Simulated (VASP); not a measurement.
# AlO2 (F-43m) in VASP: a series of runs

Runs on AlO2. Level: PBE. Tasks: single point, relaxation of cell and atoms.

All numbers are computed with VASP 6.6.1; they aren't measurements. Logs are shortened: lines on timing, memory, paths and dates and some standing lists are left out, and cuts for length are marked.

## (1) The cell of the first run

Symmetry: F-43m, No. 216, cubic system. Conventional cell: a = 4.889 Å, b = 4.889 Å, c = 4.889 Å, α = 90.00°, β = 90.00°, γ = 90.00°. Al (site symmetry -43m) has 10 O at 2.12 to 2.44 Å within 2.8 Å. O (site symmetry -43m) has 4 O at 2.12 Å and 6 Al at 2.44 Å within 2.8 Å. Within 2.8 Å of O (site symmetry -43m) lie 4 Al at 2.12 Å and 4 O at 2.12 Å.

The cell was generated, and may not be a known phase.

## (2) Single point, PBE, collinear spin, ferromagnetic start

The input, INCAR:

```
SYSTEM = AlO2
PREC = Accurate ; ENCUT = 520
EDIFF = 1E-6 ; ISMEAR = 0
SIGMA = 0.1 ; LREAL = .False.
LASPH = .True. ; NELM = 150
ALGO = Normal ; ISIF = 2
LWAVE = .False. ; LCHARG = .False.
ISPIN = 2 ; MAGMOM = 0 1 1
LORBIT = 11 ; GGA = PE
NBANDS = 18
```

The input, KPOINTS:

```
regular mesh
0
Gamma
  6 6 6
  0 0 0
```

The input, POSCAR:

```
AlO2
1.0
    0.0000000000      2.4445074875      2.4445074875
    2.4445074875      0.0000000000      2.4445074875
    2.4445074875      2.4445074875      0.0000000000
Al O
1 2
Direct
    0.5000000000      0.5000000000      0.5000000000
    0.0000000000      0.0000000000      0.0000000000
    0.2500000000      0.2500000000      0.2500000000
```

Potentials or basis: VASP PAW PBE potentials, release 64 (Al, O).

The run is started by

```sh
> cat potpaw_PBE.64/Al/POTCAR potpaw_PBE.64/O/POTCAR > POTCAR
> mpirun -np 1 vasp_std > vasp.out
```

OUTCAR:

```text
SYSTEM = AlO2
   PREC = Accurate
   ENCUT = 520
   EDIFF = 1E-6
   ISMEAR = 0
   LREAL = .False.
   LASPH = .True.
   NELM = 150
   ISIF = 2
   ISPIN = 2
   LORBIT = 11
   GGA = PE

 ion  position               nearest neighbor table
   1  0.500  0.500  0.500-   3 2.12   3 2.12   3 2.12   3 2.12   2 2.44   2 2.44   2 2.44   2 2.44
                             2 2.44   2 2.44
   2  0.000  0.000  0.000-   1 2.44   1 2.44   1 2.44   1 2.44   1 2.44   1 2.44
   3  0.250  0.250  0.250-   1 2.12   1 2.12   1 2.12   1 2.12

  LATTYP: Found a face centered cubic cell.
 ALAT       =     4.8890149750

  Lattice vectors:

 A1 = (   0.0000000000,   2.4445074875,   2.4445074875)
 A2 = (   2.4445074875,   0.0000000000,   2.4445074875)
 A3 = (   2.4445074875,   2.4445074875,   0.0000000000)

Analysis of symmetry for initial positions (statically):
=====================================================================
 Subroutine PRICEL returns:
 Original cell was already a primitive cell.

 Routine SETGRP: Setting up the symmetry group for a
 face centered cubic supercell.

 Subroutine GETGRP returns: Found 24 space group operations
 (whereof 24 operations were pure point group operations)
 out of a pool of 48 trial point group operations.

The static configuration has the point symmetry T_d .

Analysis of symmetry for dynamics (positions and initial velocities):
=====================================================================
 Subroutine PRICEL returns:
 Original cell was already a primitive cell.

 Routine SETGRP: Setting up the symmetry group for a
 face centered cubic supercell.

 Subroutine GETGRP returns: Found 24 space group operations
 (whereof 24 operations were pure point group operations)
 out of a pool of 48 trial point group operations.

The dynamic configuration has the point symmetry T_d .

Analysis of structural, dynamic, and magnetic symmetry:
=====================================================================
 Subroutine PRICEL returns:
 Original cell was already a primitive cell.

 Routine SETGRP: Setting up the symmetry group for a
 face centered cubic supercell.

 Subroutine GETGRP returns: Found 24 space group operations
 (whereof 24 operations were pure point group operations)
 out of a pool of 48 trial point group operations.

The overall configuration has the point symmetry T_d .

 Subroutine INISYM returns: Found 24 space group operations
 (whereof 24 operations are pure point group operations),
 and found     1 'primitive' translations

----------------------------------------------------------------------------------------

                                     Primitive cell

  volume of cell :      29.2149

  direct lattice vectors                    reciprocal lattice vectors
     0.000000000  2.444507488  2.444507488    -0.204540179  0.204540179  0.204540179
     2.444507488  0.000000000  2.444507488     0.204540179 -0.204540179  0.204540179
     2.444507488  2.444507488  0.000000000     0.204540179  0.204540179 -0.204540179

  length of vectors
     3.457055642  3.457055642  3.457055642     0.354273983  0.354273983  0.354273983

  position of ions in fractional coordinates (direct lattice)
     0.500000000  0.500000000  0.500000000
     0.000000000  0.000000000  0.000000000
     0.250000000  0.250000000  0.250000000

  ion indices of the primitive-cell ions
   primitive index   ion index
                 1           1
                 2           2
                 3           3

----------------------------------------------------------------------------------------

 KPOINTS: regular mesh

Automatic generation of k-mesh.
 Grid dimensions read from file:
 generate k-points for:    6    6    6

 Generating k-lattice:

  Cartesian coordinates                     Fractional coordinates (reciprocal lattice)
    -0.034090030  0.034090030  0.034090030     0.166666667  0.000000000  0.000000000
     0.034090030 -0.034090030  0.034090030     0.000000000  0.166666667  0.000000000
     0.034090030  0.034090030 -0.034090030     0.000000000  0.000000000  0.166666667

  Length of vectors
     0.059045664  0.059045664  0.059045664

  Shift w.r.t. Gamma in fractional coordinates (k-lattice)
     0.000000000  0.000000000  0.000000000

 Subroutine IBZKPT returns following result:
 ===========================================

 Found     16 irreducible k-points:

 Following reciprocal coordinates:
            Coordinates               Weight
  0.000000  0.000000  0.000000      1.000000
  0.166667  0.000000  0.000000      8.000000
  0.333333  0.000000  0.000000      8.000000
  0.500000  0.000000  0.000000      4.000000
  0.166667  0.166667  0.000000      6.000000
  0.333333  0.166667  0.000000     24.000000
[... 8 lines left out ...]
 -0.333333  0.333333  0.166667     24.000000
 -0.333333  0.500000  0.166667     12.000000
   k-points           NKPTS =     16   k-points in BZ     NKDIM =     16   number of bands    NBANDS=     18
   number of dos      NEDOS =    301   number of ions     NIONS =      3
   total plane-waves  NPLWV =  21952
   dimension x,y,z NGX =    28 NGY =   28 NGZ =   28
   dimension x,y,z NGXF=    56 NGYF=   56 NGZF=   56
   ions per type =               1   2
   NGX,Y,Z   is equivalent  to a cutoff of  13.46, 13.46, 13.46 a.u.
   NGXF,Y,Z  is equivalent  to a cutoff of  26.93, 26.93, 26.93 a.u.
 SYSTEM =  AlO2
   PREC   = accura    normal or accurate (medium, high low for compatibility)
   ISTART =      0    job   : 0-new  1-cont  2-samecut
   ICHARG =      2    charge: 1-file 2-atom 10-const
   ISPIN  =      2    spin polarized calculation?
   LNONCOLLINEAR =      F non collinear calculations
   LSORBIT =      F    spin-orbit coupling
   LASPH  =      T    aspherical Exc in radial PAW
   ENCUT  =  520.0 eV  38.22 Ry    6.18 a.u.   6.43  6.43  6.43*2*pi/ulx,y,z
   NELM   =    150;   NELMIN=  2; NELMDL= -5     # of ELM steps
   EDIFF  = 0.1E-05   stopping-criterion for ELM
   LREAL  =      F    real-space projection
   EDIFFG = 0.1E-04   stopping-criterion for IOM
   NSW    =      0    number of steps for IOM
   IBRION =     -1    ionic relax: 0-MD 1-quasi-New 2-CG
   NFREE  =      0    steps in history (QN), initial steepest desc. (CG)
   ISIF   =      2    stress and relaxation
   ISYM   =      2    0-nonsym 1-usesym 2-fastsym
   POTIM  = 0.5000    time-step for ionic-motion
   TEBEG  =    0.0;   TEEND  =   0.0 temperature during run
   PSTRESS=    0.0 pullay stress
   NELECT =      15.0000    total number of electrons
   NUPDOWN=      -1.0000    fix difference up-down
   EMIN   =  10.00;   EMAX   =-10.00  energy-range for DOS
   EFERMI =   0.00;   METHOD = LEGACY
   ISMEAR =     0;   SIGMA  =   0.10  broadening in eV -4-tet -1-fermi 0-gaus
   EFERMI_NEDOS =   21; number of points for ismear=-14 and -15
   IALGO  =     38    algorithm
   IMIX   =      4    mixing-type and parameters
     AMIX     =   0.40;   BMIX     =  1.00
     AMIX_MAG =   1.60;   BMIX_MAG =  1.00
  volume/ion in A,a.u.               =       9.74        65.72
  Fermi-wavevector in a.u.,A,eV,Ry     =   1.310903  2.477247 23.381157  1.718467
  Thomas-Fermi vector in A             =   2.441401
   LORBIT       =     11    0 simple, 1 ext, 2 COOP (PROOUT), +10 PAW based schemes
   GGA     = PE    functional components
   LHFCALC =     F    Hartree Fock is set to
   AEXX    =    0.0000 exact exchange contribution
   IVDW    =     0    specifies the selected vdW correction
   LEPSILON=     F    determine dielectric tensor
   LRPA    =     F    only Hartree local field effects (RPA)
 spin polarized calculation
 Gauss-broadening in eV      SIGMA  =   0.10
  energy-cutoff  :      520.00
  volume of cell :       29.21
 maximum number of plane-waves:       797
 NGX is ok and might be reduce to    28
   NGX = 13   NGY = 13   NGZ = 13

 number of electron      15.0000006 magnetization       1.0087463

 Free energy of the ion-electron system (eV)
  ---------------------------------------------------
  ext. energy  EPLUGINS =         0.00000000
  ---------------------------------------------------
  free energy    TOTEN  =       -15.29766109 eV

  energy without entropy =      -15.28620073  energy(sigma->0) =      -15.29193091

 E-fermi :   6.5164     XC(G=0): -11.1704

 val. band max:        6.4977481403   @ k =   0.5000   0.3333   0.1667
 cond. band min:       6.5227823037   @ k =  -0.3333   0.3333   0.1667
 fundamental gap:      0.0250341634
 Fermi energy:         6.5163855246

 spin component 1

 k-point     1 :       0.0000    0.0000    0.0000
  band No.  band energies     occupation
      1     -14.6337      1.00000
      2      -8.9691      1.00000
      3       1.9955      1.00000
      4       1.9955      1.00000
      5       1.9955      1.00000
      6       3.9794      1.00000
[... 10 lines left out ...]
     17      22.0446      0.00000
     18      23.6035      0.00000
[... 297 lines left out ...]
      1     -12.3874      1.00000
      2     -11.5229      1.00000
      3      -0.9346      1.00000
      4      -0.5775      1.00000
      5       2.2626      1.00000
      6       3.3207      1.00000
[... 10 lines left out ...]
     17      27.6588      0.00000
     18      29.8781      0.00000
 Fermi energy:         6.5163855246

 spin component 2

 k-point     1 :       0.0000    0.0000    0.0000
  band No.  band energies     occupation
      1     -13.9893      1.00000
      2      -7.9818      1.00000
      3       2.6234      1.00000
      4       2.6234      1.00000
      5       2.6234      1.00000
      6       4.8098      1.00000
[... 10 lines left out ...]
     17      22.2936      0.00000
     18      23.5845      0.00000
[... 298 lines left out ...]
      2     -10.5185      1.00000
      3      -0.5016      1.00000
      4      -0.0728      1.00000
      5       2.8037      1.00000
      6       4.1310      1.00000
[... 10 lines left out ...]
     17      27.6788      0.00000
     18      29.9173      0.00000

------------------------ aborting loop because EDIFF is reached ----------------------------------------

  FORCE on cell =-STRESS in cart. coord.  units (eV):
  Direction    XX          YY          ZZ          XY          YZ          ZX
  --------------------------------------------------------------------------------------
  -------------------------------------------------------------------------------------
  Total       -0.0360019     -0.0360019     -0.0360019     -0.0000000     -0.0000000      0.0000000
  in kB       -1.9743831     -1.9743831     -1.9743831     -0.0000000     -0.0000000      0.0000000
  external PRESSURE =      -1.9743831 kB  Pullay stress =       0.0000000 kB

 VOLUME and BASIS-vectors are now :
 -----------------------------------------------------------------------------
  energy-cutoff  :      520.00
  volume of cell :       29.21
      direct lattice vectors                 reciprocal lattice vectors
     0.000000000  2.444507488  2.444507488    -0.204540179  0.204540179  0.204540179
     2.444507488  0.000000000  2.444507488     0.204540179 -0.204540179  0.204540179
     2.444507488  2.444507488  0.000000000     0.204540179  0.204540179 -0.204540179

 POSITION                                       TOTAL-FORCE (eV/Angst)
 -----------------------------------------------------------------------------------
      2.44451      2.44451      2.44451         0.000000      0.000000      0.000000
      0.00000      0.00000      0.00000        -0.000000     -0.000000     -0.000000
      1.22225      1.22225      1.22225        -0.000000     -0.000000     -0.000000
 -----------------------------------------------------------------------------------
    total drift:                                0.000000      0.000000      0.000000

  FREE ENERGIE OF THE ION-ELECTRON SYSTEM (eV)
  ---------------------------------------------------
  free  energy   TOTEN  =       -15.2976610855 eV

  energy  without entropy=      -15.2862007348  energy(sigma->0) =      -15.29193091

 total charge

# of ion       s       p       d       tot
------------------------------------------
    1        0.296   0.243   0.000   0.539
    2        1.620   3.259   0.000   4.879
    3        1.614   3.339   0.000   4.953
--------------------------------------------------
tot          3.531   6.841   0.000  10.372

 magnetization (x)

# of ion       s       p       d       tot
------------------------------------------
    1       -0.008  -0.009   0.000  -0.017
    2        0.006   0.561   0.000   0.567
    3        0.003   0.341   0.000   0.345
--------------------------------------------------
tot          0.002   0.893   0.000   0.895
```

Run time: 8.8 s. Hardware: 1 thread of AMD EPYC 9R45 (Zen 5), shared host; peak memory 0.14 GiB.

What came out:

```yaml
Free_energy: -15.2977 eV
Pressure: -0.2 GPa
Band_gap_on_the_k_mesh: zero (filled and empty bands overlap)
Net_moment: 1.01 μB per cell
Site_moments: Al -0.02; O +0.57, +0.34 μB
Valence_electrons_inside_the_program's_atomic_spheres: Al 0.54; O 4.88, 4.95
```

Caveat: the k points lie up to 0.37 Å⁻¹ apart, too coarse for converged energies and pressures of a metal.

## (3) Single point, PBE, collinear spin, ferromagnetic start

This run uses another cell than the first one, of 13.81 Å³/atom.

The input, INCAR:

```
  PREC = Accurate
  ENCUT = 520
  EDIFF = 1E-7
  ISMEAR = 0
  SIGMA = 0.1
  LREAL = F
  LASPH = T
  NELM = 150
  ALGO = Normal
  ISIF = 2
  LWAVE = F
  LCHARG = F
  ISPIN = 2
  MAGMOM = 0 1 1
  LORBIT = 11
  GGA = PE
  NBANDS = 18
```

The input, KPOINTS:

```
Automatic mesh
0
Gamma
  6 6 6
```

The input, POSCAR:

```
AlO2
1.0
    0.0000000000      2.7461020100      2.7461020100
    2.7461020100      0.0000000000      2.7461020100
    2.7461020100      2.7461020100      0.0000000000
Al O
1 2
Direct
    0.5000000000      0.5000000000      0.5000000000
    0.0000000000      0.0000000000      0.0000000000
    0.2500000000      0.2500000000      0.2500000000
```

Potentials or basis: VASP PAW PBE potentials, release 64 (Al, O).

The run is started by

```sh
> cat potpaw_PBE.64/Al/POTCAR potpaw_PBE.64/O/POTCAR > POTCAR
> mpirun -np 1 vasp_std > vasp.out
```

OUTCAR:

```text
PREC = Accurate
   ENCUT = 520
   EDIFF = 1E-7
   ISMEAR = 0
   LREAL = F
   LASPH = T
   NELM = 150
   ISIF = 2
   ISPIN = 2
   LORBIT = 11
   GGA = PE

 ion  position               nearest neighbor table
   1  0.500  0.500  0.500-   3 2.38   3 2.38   3 2.38   3 2.38
   2  0.000  0.000  0.000-
   3  0.250  0.250  0.250-   1 2.38   1 2.38   1 2.38   1 2.38

  LATTYP: Found a face centered cubic cell.
 ALAT       =     5.4922040200

  Lattice vectors:

 A1 = (   0.0000000000,   2.7461020100,   2.7461020100)
 A2 = (   2.7461020100,   0.0000000000,   2.7461020100)
[... 880 lines left out ...]
  energy-cutoff  :      520.00
  volume of cell :       41.42
      direct lattice vectors                 reciprocal lattice vectors
     0.000000000  2.746102010  2.746102010    -0.182076266  0.182076266  0.182076266
     2.746102010  0.000000000  2.746102010     0.182076266 -0.182076266  0.182076266
     2.746102010  2.746102010  0.000000000     0.182076266  0.182076266 -0.182076266

 POSITION                                       TOTAL-FORCE (eV/Angst)
 -----------------------------------------------------------------------------------
      2.74610      2.74610      2.74610        -0.000000     -0.000000     -0.000000
      0.00000      0.00000      0.00000         0.000000      0.000000      0.000000
      1.37305      1.37305      1.37305         0.000000     -0.000000      0.000000
 -----------------------------------------------------------------------------------
    total drift:                               -0.000000     -0.000000     -0.000000

  FREE ENERGIE OF THE ION-ELECTRON SYSTEM (eV)
  ---------------------------------------------------
  free  energy   TOTEN  =       -13.9722066722 eV

  energy  without entropy=      -13.9570574595  energy(sigma->0) =      -13.96463207

 total charge

# of ion       s       p       d       tot
------------------------------------------
    1        0.329   0.162   0.000   0.491
    2        1.613   3.135   0.000   4.749
    3        1.611   3.176   0.000   4.787
--------------------------------------------------
tot          3.554   6.473   0.000  10.026

 magnetization (x)

# of ion       s       p       d       tot
------------------------------------------
    1       -0.018  -0.014   0.000  -0.032
    2        0.007   0.673   0.000   0.680
    3        0.000   0.311   0.000   0.311
--------------------------------------------------
tot         -0.011   0.970   0.000   0.959
```

OSZICAR:

```text
N       E                     dE             d eps       ncg     rms          rms(c)
DAV:   1     0.424219464388E+02    0.42422E+02   -0.65685E+03  1152   0.719E+02
DAV:   2    -0.138894309727E+02   -0.56311E+02   -0.50776E+02  1502   0.152E+02
DAV:   3    -0.162429925405E+02   -0.23536E+01   -0.23350E+01  1314   0.296E+01
DAV:   4    -0.162548632322E+02   -0.11871E-01   -0.11870E-01  1302   0.248E+00
DAV:   5    -0.162550082290E+02   -0.14500E-03   -0.14500E-03  1304   0.276E-01    0.866E+00
DAV:   6    -0.141543639490E+02    0.21006E+01   -0.34856E+00  1200   0.148E+01    0.375E+00
DAV:   7    -0.140177653403E+02    0.13660E+00   -0.29742E-01  1204   0.388E+00    0.146E+00
DAV:   8    -0.139703783800E+02    0.47387E-01   -0.17512E-01  1214   0.287E+00    0.680E-01
DAV:   9    -0.139722508464E+02   -0.18725E-02   -0.83152E-03  1252   0.726E-01    0.287E-01
DAV:  10    -0.139717492446E+02    0.50160E-03   -0.17943E-03  1240   0.300E-01    0.181E-01
DAV:  11    -0.139721346329E+02   -0.38539E-03   -0.26554E-04  1198   0.116E-01    0.780E-02
DAV:  12    -0.139722014054E+02   -0.66773E-04   -0.99656E-05  1222   0.700E-02    0.225E-02
DAV:  13    -0.139722050907E+02   -0.36852E-05   -0.85433E-06  1318   0.199E-02    0.585E-03
DAV:  14    -0.139722066549E+02   -0.15643E-05   -0.18381E-06  1206   0.899E-03    0.350E-03
DAV:  15    -0.139722066722E+02   -0.17280E-07   -0.72512E-07  1214   0.532E-03
   1 F= -.13972207E+02 E0= -.13964632E+02  d E =-.151492E-01  mag=     1.0717
```

stdout:

```text
POSCAR found type information on POSCAR AlO
 POSCAR found :  2 types and       3 ions
 scaLAPACK will be used
 LDA part: xc-table for (Slater+PW92), standard interpolation
 POSCAR, INCAR and KPOINTS ok, starting setup
 FFT: planning ... GRIDC
 FFT: planning ... GRID_SOFT
 FFT: planning ... GRID
 WAVECAR not read
 entering main loop
```

Run time: 12 s. Hardware: 1 thread of AMD EPYC 9R45 (Zen 5), shared host; peak memory 0.15 GiB.

Results:

```yaml
Free_energy: -13.9722 eV
Pressure: -25.3 GPa
Net_moment: 1.07 μB per cell
Site_moments: Al -0.03; O +0.68, +0.31 μB
Valence_electrons_inside_the_program's_atomic_spheres: Al 0.49; O 4.75, 4.79
```

Caveat: the cell stands under tension.

(Part 1 of 2 ends here.)

The gap in the log of VASP goes by the Fermi energy; the results here count the filled bands.